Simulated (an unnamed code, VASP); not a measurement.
One calculation of Zr3Ag, two programs

```xyz
4
Lattice="4.5660 0.0000 0.0000 0.0000 4.5660 0.0000 0.0000 0.0000 3.9461" Properties=species:S:1:pos:R:3 pbc="T T T"
Zr    2.2830    2.2830    0.0000
Zr    0.0000    2.2830    1.9731
Zr    2.2830    0.0000    1.9731
Ag    0.0000    0.0000    0.0000
```

Change from the starting cell: zz strain of -1 %.

Alike in both runs: task single point; functional LDA; k mesh 7 × 7 × 8; occupations fermi-dirac, width 0.05 eV; no spin polarisation.

|  | VASP | unnamed code |
| --- | --- | --- |
| version | VASP 6.6.1 | unnamed code |
| potentials or method | VASP PAW LDA potentials, release 64 (Zr_sv, Ag), cutoff 520 eV | all-electron LAPW, scalar-relativistic |

|  | VASP | unnamed code | unnamed code less VASP |
| --- | --- | --- | --- |
| pressure (GPa) | -3.9 | -4.0 | -0.13 |
| traceless stress, the component that is largest in VASP (GPa) | 1.40 | 1.43 | +0.027 |

LDA's correlation is that of Perdew and Zunger in VASP and of Perdew and Wang (1992) in the unnamed code. The unnamed code ran all-electron here, and VASP with PAW potentials.

Time and hardware:

- unnamed code: 43 s of wall time on 1 thread of an Intel Xeon 6975P-C (Granite Rapids), started by `dft run input.yaml --threads 1 --pin off --max-ram 4096MiB --backend cpu --events-out ev --progress --plain --runs-dir out`.

Each run was timed once on a shared host, so it is rough. A run may also have computed things that aren't shown. The unnamed code was a development build. These times show the scale of the cost.
